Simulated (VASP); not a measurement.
# B2 in VASP: relaxation of the atoms with PBE

Aim: the relaxation of the atoms of B2 with PBE.

Everything below comes from runs of VASP 6.6.1. Logs are shortened: lines on timing, memory, paths and dates and some standing lists are left out, and cuts for length are marked.

### 1 The cell of the first run

The cell holds a cluster in a box, 2 atoms: a = 9.000 Å, b = 9.350 Å, c = 11.300 Å, α = 90.00°, β = 90.00°, γ = 90.00°.

### 2 Relaxation of the atoms, PBE, collinear spin

INCAR

```
ALGO = Normal ; EDIFF = 1E-7
EDIFFG = -0.01 ; ENCUT = 450
GGA = PE ; GGA_COMPAT = False
IBRION = 2 ; ISIF = 2
ISMEAR = -1 ; ISPIN = 2
LASPH = True ; LCHARG = False
LORBIT = 11 ; LREAL = False
LWAVE = False ; MAGMOM = 1 1
NELM = 200 ; NELMIN = 4
NSW = 80 ; PREC = Accurate
SIGMA = 0.05
```

KPOINTS

```
k-points
0
Gamma
  1 1 1
```

POSCAR

```
B
1.0
    9.0000000000      0.0000000000      0.0000000000
    0.0000000000      9.3500000000      0.0000000000
    0.0000000000      0.0000000000     11.3000000000
B
2
Direct
    0.5000000000      0.5000000000      0.4292040000
    0.5000000000      0.5000000000      0.5707960000
```

Potentials or basis: VASP PAW PBE potentials, release 64 (B).

Run with:

```bash
> cat potpaw_PBE.64/B/POTCAR > POTCAR
> mpirun -np 1 vasp_gam > vasp.out
```

OUTCAR:

```text
EDIFF = 1E-7
   EDIFFG = -0.01
   ENCUT = 450
   GGA = PE
   IBRION = 2
   ISIF = 2
   ISMEAR = -1
   ISPIN = 2
   LASPH = True
   LORBIT = 11
   LREAL = False
   NELM = 200
   NELMIN = 4
   NSW = 80
   PREC = Accurate

 ion  position               nearest neighbor table
   1  0.500  0.500  0.429-   2 1.60
   2  0.500  0.500  0.571-   1 1.60

  LATTYP: Found a simple orthorhombic cell.
 ALAT       =     9.0000000000
 B/A-ratio  =     1.0388888889
 C/A-ratio  =     1.2555555556

  Lattice vectors:

 A1 = (   9.0000000000,   0.0000000000,   0.0000000000)
 A2 = (   0.0000000000,   9.3500000000,   0.0000000000)
 A3 = (   0.0000000000,   0.0000000000,  11.3000000000)

Analysis of symmetry for initial positions (statically):
=====================================================================
 Subroutine PRICEL returns:
 Original cell was already a primitive cell.

 Routine SETGRP: Setting up the symmetry group for a
 simple orthorhombic supercell.

 Subroutine GETGRP returns: Found  8 space group operations
 (whereof  8 operations were pure point group operations)
 out of a pool of  8 trial point group operations.

The static configuration has the point symmetry D_2h.

Analysis of symmetry for dynamics (positions and initial velocities):
=====================================================================
 Subroutine PRICEL returns:
 Original cell was already a primitive cell.

 Routine SETGRP: Setting up the symmetry group for a
 simple orthorhombic supercell.

 Subroutine GETGRP returns: Found  8 space group operations
 (whereof  8 operations were pure point group operations)
 out of a pool of  8 trial point group operations.

The dynamic configuration has the point symmetry D_2h.

Analysis of structural, dynamic, and magnetic symmetry:
=====================================================================
 Subroutine PRICEL returns:
 Original cell was already a primitive cell.

 Routine SETGRP: Setting up the symmetry group for a
 simple orthorhombic supercell.

 Subroutine GETGRP returns: Found  8 space group operations
 (whereof  8 operations were pure point group operations)
 out of a pool of  8 trial point group operations.

The overall configuration has the point symmetry D_2h.

 Subroutine INISYM returns: Found  8 space group operations
 (whereof  8 operations are pure point group operations),
 and found     1 'primitive' translations

----------------------------------------------------------------------------------------

                                     Primitive cell

  volume of cell :     950.8950

  direct lattice vectors                    reciprocal lattice vectors
     9.000000000  0.000000000  0.000000000     0.111111111  0.000000000  0.000000000
     0.000000000  9.350000000  0.000000000     0.000000000  0.106951872  0.000000000
     0.000000000  0.000000000 11.300000000     0.000000000  0.000000000  0.088495575

  length of vectors
     9.000000000  9.350000000 11.300000000     0.111111111  0.106951872  0.088495575

  position of ions in fractional coordinates (direct lattice)
     0.500000000  0.500000000  0.429204000
     0.500000000  0.500000000  0.570796000

  ion indices of the primitive-cell ions
   primitive index   ion index
                 1           1
                 2           2

----------------------------------------------------------------------------------------

 KPOINTS: k-points

Automatic generation of k-mesh.
 Grid dimensions read from file:
 generate k-points for:    1    1    1

 Generating k-lattice:

  Cartesian coordinates                     Fractional coordinates (reciprocal lattice)
     0.111111111  0.000000000  0.000000000     1.000000000  0.000000000  0.000000000
     0.000000000  0.106951872  0.000000000     0.000000000  1.000000000  0.000000000
     0.000000000  0.000000000  0.088495575     0.000000000  0.000000000  1.000000000

  Length of vectors
     0.111111111  0.106951872  0.088495575

  Shift w.r.t. Gamma in fractional coordinates (k-lattice)
     0.000000000  0.000000000  0.000000000

 Subroutine IBZKPT returns following result:
 ===========================================

 Found      1 irreducible k-points:

 Following reciprocal coordinates:
            Coordinates               Weight
  0.000000  0.000000  0.000000      1.000000
   k-points           NKPTS =      1   k-points in BZ     NKDIM =      1   number of bands    NBANDS=      8
   number of dos      NEDOS =    301   number of ions     NIONS =      2
   total plane-waves  NPLWV = 358400
   dimension x,y,z NGX =    64 NGY =   70 NGZ =   80
   dimension x,y,z NGXF=   128 NGYF=  140 NGZF=  160
   ions per type =               2
   NGX,Y,Z   is equivalent  to a cutoff of  11.82, 12.45, 11.77 a.u.
   NGXF,Y,Z  is equivalent  to a cutoff of  23.64, 24.89, 23.54 a.u.
 SYSTEM =  unknown system
   PREC   = accura    normal or accurate (medium, high low for compatibility)
   ISTART =      0    job   : 0-new  1-cont  2-samecut
   ICHARG =      2    charge: 1-file 2-atom 10-const
   ISPIN  =      2    spin polarized calculation?
   LNONCOLLINEAR =      F non collinear calculations
   LSORBIT =      F    spin-orbit coupling
   LASPH  =      T    aspherical Exc in radial PAW
   ENCUT  =  450.0 eV  33.07 Ry    5.75 a.u.  15.57 16.17 19.55*2*pi/ulx,y,z
   NELM   =    200;   NELMIN=  4; NELMDL= -5     # of ELM steps
   EDIFF  = 0.1E-06   stopping-criterion for ELM
   LREAL  =      F    real-space projection
   EDIFFG = -.1E-01   stopping-criterion for IOM
   NSW    =     80    number of steps for IOM
   IBRION =      2    ionic relax: 0-MD 1-quasi-New 2-CG
   NFREE  =      1    steps in history (QN), initial steepest desc. (CG)
   ISIF   =      2    stress and relaxation
   ISYM   =      2    0-nonsym 1-usesym 2-fastsym
   POTIM  = 0.5000    time-step for ionic-motion
   TEBEG  =    0.0;   TEEND  =   0.0 temperature during run
   PSTRESS=    0.0 pullay stress
   NELECT =       6.0000    total number of electrons
   NUPDOWN=      -1.0000    fix difference up-down
   EMIN   =  10.00;   EMAX   =-10.00  energy-range for DOS
   EFERMI =   0.00;   METHOD = LEGACY
   ISMEAR =    -1;   SIGMA  =   0.05  broadening in eV -4-tet -1-fermi 0-gaus
   EFERMI_NEDOS =   21; number of points for ismear=-14 and -15
   IALGO  =     38    algorithm
   IMIX   =      4    mixing-type and parameters
     AMIX     =   0.40;   BMIX     =  1.00
     AMIX_MAG =   1.60;   BMIX_MAG =  1.00
  volume/ion in A,a.u.               =     475.45      3208.48
  Fermi-wavevector in a.u.,A,eV,Ry     =   0.302516  0.571672  1.245146  0.091516
  Thomas-Fermi vector in A             =   1.172810
   LORBIT       =     11    0 simple, 1 ext, 2 COOP (PROOUT), +10 PAW based schemes
   GGA     = PE    functional components
   LHFCALC =     F    Hartree Fock is set to
   AEXX    =    0.0000 exact exchange contribution
   IVDW    =     0    specifies the selected vdW correction
   LEPSILON=     F    determine dielectric tensor
   LRPA    =     F    only Hartree local field effects (RPA)
 conjugate gradient relaxation of ions
 spin polarized calculation
  energy-cutoff  :      450.00
  volume of cell :      950.89
 maximum number of plane-waves:     10293
 NGX is ok and might be reduce to    64

--------------------------------------- Ionic step        1  -------------------------------------------

 number of electron       6.0000000 magnetization       1.9999977

 Free energy of the ion-electron system (eV)
  ---------------------------------------------------
  ext. energy  EPLUGINS =         0.00000000
  ---------------------------------------------------
  free energy    TOTEN  =        -4.25446847 eV

  energy without entropy =       -4.25419077  energy(sigma->0) =       -4.25432962

------------------------ aborting loop because EDIFF is reached ----------------------------------------

  FORCE on cell =-STRESS in cart. coord.  units (eV):
  Direction    XX          YY          ZZ          XY          YZ          ZX
  --------------------------------------------------------------------------------------
  -------------------------------------------------------------------------------------
  Total        0.0035695      0.0006222      0.6129989      0.0000000      0.0000000      0.0000000
  in kB        0.0060144      0.0010484      1.0328511      0.0000000      0.0000000      0.0000000
  external PRESSURE =       0.3466380 kB  Pullay stress =       0.0000000 kB

 VOLUME and BASIS-vectors are now :
 -----------------------------------------------------------------------------
  energy-cutoff  :      450.00
  volume of cell :      950.89
      direct lattice vectors                 reciprocal lattice vectors
     9.000000000  0.000000000  0.000000000     0.111111111  0.000000000  0.000000000
     0.000000000  9.350000000  0.000000000     0.000000000  0.106951872  0.000000000
     0.000000000  0.000000000 11.300000000     0.000000000  0.000000000  0.088495575

 POSITION                                       TOTAL-FORCE (eV/Angst)
 -----------------------------------------------------------------------------------
      4.50000      4.67500      4.85001         0.000000      0.000000     -0.384709
      4.50000      4.67500      6.44999         0.000000     -0.000000      0.384709
 -----------------------------------------------------------------------------------
    total drift:                                0.000000      0.000000     -0.000000

  FREE ENERGIE OF THE ION-ELECTRON SYSTEM (eV)
  ---------------------------------------------------
  free  energy   TOTEN  =        -4.2544684723 eV

  energy  without entropy=       -4.2541907715  energy(sigma->0) =       -4.25432962

--------------------------------------- Ionic step        2  -------------------------------------------

 number of electron       6.0000000 magnetization       1.9999943

------------------------ aborting loop because EDIFF is reached ----------------------------------------

  FORCE on cell =-STRESS in cart. coord.  units (eV):
  Direction    XX          YY          ZZ          XY          YZ          ZX
  --------------------------------------------------------------------------------------
  -------------------------------------------------------------------------------------
  Total        0.0044488      0.0012696     -0.6269536     -0.0000000      0.0000000      0.0000000
  in kB        0.0074959      0.0021392     -1.0563636     -0.0000000      0.0000000      0.0000000
  external PRESSURE =      -0.3489095 kB  Pullay stress =       0.0000000 kB

 VOLUME and BASIS-vectors are now :
 -----------------------------------------------------------------------------
  energy-cutoff  :      450.00
  volume of cell :      950.89
      direct lattice vectors                 reciprocal lattice vectors
     9.000000000  0.000000000  0.000000000     0.111111111  0.000000000  0.000000000
     0.000000000  9.350000000  0.000000000     0.000000000  0.106951872  0.000000000
     0.000000000  0.000000000 11.300000000     0.000000000  0.000000000  0.088495575

 POSITION                                       TOTAL-FORCE (eV/Angst)
 -----------------------------------------------------------------------------------
      4.50000      4.67500      4.83145         0.000000     -0.000000      0.381281
      4.50000      4.67500      6.46855         0.000000      0.000000     -0.381281
 -----------------------------------------------------------------------------------
    total drift:                                0.000000     -0.000000      0.000000

  FREE ENERGIE OF THE ION-ELECTRON SYSTEM (eV)
  ---------------------------------------------------
  free  energy   TOTEN  =        -4.2540741028 eV

  energy  without entropy=       -4.2534798008  energy(sigma->0) =       -4.25377695

--------------------------------------- Ionic step        3  -------------------------------------------

 number of electron       6.0000000 magnetization       1.9999964

 Free energy of the ion-electron system (eV)
  ---------------------------------------------------
  ext. energy  EPLUGINS =         0.00000000
  ---------------------------------------------------
  free energy    TOTEN  =        -4.25782979 eV

  energy without entropy =       -4.25742745  energy(sigma->0) =       -4.25762862

 E-fermi :  -5.4346     XC(G=0):  -0.9228

 val. band max:       -5.8551413300   @ k =   0.0000   0.0000   0.0000
 cond. band min:      -5.0483429979   @ k =   0.0000   0.0000   0.0000
 fundamental gap:      0.8067983321
 Fermi energy:        -5.4346108385

 spin component 1

 k-point     1 :       0.0000    0.0000    0.0000
  band No.  band energies     occupation
      1     -13.3337      1.00000
      2      -7.3593      1.00000
      3      -5.8556      0.99978
      4      -5.8551      0.99978
      5      -5.0483      0.00044
      6      -1.4052      0.00000
      7      -1.4031      0.00000
      8      -0.2985      0.00000
 Fermi energy:        -5.4346108385

 spin component 2

 k-point     1 :       0.0000    0.0000    0.0000
  band No.  band energies     occupation
      1     -11.9179      1.00000
      2      -6.4896      1.00000
      3      -4.7718      0.00000
      4      -4.1138      0.00000
      5      -4.1127      0.00000
      6      -0.0852      0.00000
      7      -0.0790      0.00000
      8      -0.0608      0.00000

------------------------ aborting loop because EDIFF is reached ----------------------------------------

  FORCE on cell =-STRESS in cart. coord.  units (eV):
  Direction    XX          YY          ZZ          XY          YZ          ZX
  --------------------------------------------------------------------------------------
  -------------------------------------------------------------------------------------
  Total        0.0039891      0.0009133     -0.0019842     -0.0000000      0.0000000      0.0000000
  in kB        0.0067213      0.0015389     -0.0033432     -0.0000000      0.0000000      0.0000000
  external PRESSURE =       0.0016390 kB  Pullay stress =       0.0000000 kB

 VOLUME and BASIS-vectors are now :
 -----------------------------------------------------------------------------
  energy-cutoff  :      450.00
  volume of cell :      950.89
      direct lattice vectors                 reciprocal lattice vectors
     9.000000000  0.000000000  0.000000000     0.111111111  0.000000000  0.000000000
     0.000000000  9.350000000  0.000000000     0.000000000  0.106951872  0.000000000
     0.000000000  0.000000000 11.300000000     0.000000000  0.000000000  0.088495575

 POSITION                                       TOTAL-FORCE (eV/Angst)
 -----------------------------------------------------------------------------------
      4.50000      4.67500      4.84113         0.000000      0.000000     -0.000425
      4.50000      4.67500      6.45887         0.000000      0.000000      0.000425
 -----------------------------------------------------------------------------------
    total drift:                                0.000000      0.000000      0.000000

  FREE ENERGIE OF THE ION-ELECTRON SYSTEM (eV)
  ---------------------------------------------------
  free  energy   TOTEN  =        -4.2578297877 eV

  energy  without entropy=       -4.2574274536  energy(sigma->0) =       -4.25762862

 reached required accuracy - stopping structural energy minimisation

 total charge

# of ion       s       p       d       tot
------------------------------------------
    1        0.881   0.662   0.000   1.542
    2        0.881   0.662   0.000   1.542
--------------------------------------------------
tot          1.761   1.323   0.000   3.084

 magnetization (x)

# of ion       s       p       d       tot
------------------------------------------
    1        0.022   0.413   0.000   0.436
    2        0.022   0.413   0.000   0.436
--------------------------------------------------
tot          0.045   0.827   0.000   0.872
```

Wall time 5.5 min (1 thread of Intel Xeon 8481C, shared host); peak memory 0.95 GiB.

Results:

| Property | Result |
| --- | --- |
| Free energy | -4.2578 eV |
| Energy gained by relaxing | 1.7 meV/atom |
| Ionic steps | 3 |
| Gap between the frontier levels | 0.81 eV |
| Net moment | 2.00 μB per cell |
| Site moments | B +0.44 μB |
| Valence electrons inside the program's atomic spheres | B 1.54 |

The path:
```csv
step,energy change (eV),largest force (eV/Å),pressure (GPa)
1,0.0000,0.3847,0.03
2,0.0004,0.3813,-0.03
3,-0.0034,0.0004,0.00
```

Final structure:
```
B
1.0
     9.00000    0.00000    0.00000
     0.00000    9.35000    0.00000
     0.00000    0.00000   11.30000
B
2
Direct
  0.50000 0.50000 0.42842
  0.50000 0.50000 0.57158
```
